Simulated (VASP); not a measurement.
Set up this calculation in VASP 6.6.1, as the native input.

```
Task                    : single point
Functional              : PBE
Potentials or basis     : VASP PAW PBE potentials, release 64 (Ti_sv, As)
Cutoff                  : 400 eV
k mesh                  : 12 × 12 × 12
Occupations             : fermi-dirac, width 0.03 eV
Spin                    : no spin polarisation
Dipole correction       : no
k mesh for the DOS      : 18 × 18 × 18
Occupations for the DOS : tetrahedron
Further INCAR settings  : ALGO = Normal; EDIFF = 1e-06
```

Crystal: TiAs (zincblende type).

```
CELL_PARAMETERS angstrom
0.00000 2.88130 2.88130
2.88130 0.00000 2.88130
2.88130 2.88130 0.00000
ATOMIC_POSITIONS crystal
Ti 0.00000 0.00000 0.00000
As 0.25000 0.25000 0.25000
```

One way to write it, as run:

POSCAR

```
TiAs
1.0
    0.0000000000      2.8812997024      2.8812997024
    2.8812997024      0.0000000000      2.8812997024
    2.8812997024      2.8812997024      0.0000000000
Ti As
1 1
Direct
    0.0000000000      0.0000000000      0.0000000000
    0.2500000000      0.2500000000      0.2500000000
```

INCAR.step1

```
SYSTEM = TiAs
  ALGO = Normal
  EDIFF = 1E-6
  ENCUT = 400
  GGA = PE
  GGA_COMPAT = .FALSE.
  ISIF = 2
  ISMEAR = -1
  LASPH = .TRUE.
  LCHARG = .TRUE.
  LMAXMIX = 4
  LORBIT = 11
  LREAL = .FALSE.
  LWAVE = .FALSE.
  NBANDS = 16
  NEDOS = 2001
  NELM = 120
  PREC = Accurate
  SIGMA = 0.03
```

KPOINTS.step1

```
k-points
0
G
  12 12 12
  0 0 0
```

INCAR.step2

```
SYSTEM = TiAs
  ALGO = Normal
  EDIFF = 1E-6
  ENCUT = 400
  GGA = PE
  GGA_COMPAT = .FALSE.
  ICHARG = 11
  ISIF = 2
  ISMEAR = -5
  LASPH = .TRUE.
  LCHARG = .FALSE.
  LMAXMIX = 4
  LORBIT = 11
  LREAL = .FALSE.
  LWAVE = .FALSE.
  NEDOS = 1001
  NELM = 120
  PREC = Accurate
  SIGMA = 0.03
```

KPOINTS.step2

```
k-points
0
G
  18 18 18
  0 0 0
```

Potentials or basis: VASP PAW PBE potentials, release 64 (Ti_sv, As).

The run is started by

```sh
$ cat potpaw_PBE.64/Ti_sv/POTCAR potpaw_PBE.64/As/POTCAR > POTCAR
$ cp INCAR.step1 INCAR
$ cp KPOINTS.step1 KPOINTS
$ mpirun -np 1 vasp_std > vasp.out
$ cp INCAR.step2 INCAR
$ cp KPOINTS.step2 KPOINTS
$ mpirun -np 1 vasp_std > vasp.out
```

Results of the run:

- Valence electrons inside the program's atomic spheres: Ti 10.18; As 2.92

Caveat: an odd number of electrons without spin polarisation forces a metal; a magnetic or distorted state may lie lower.

It took 71 s on 1 thread of Intel Xeon 8481C, with other jobs on the host, peak memory 0.22 GiB.
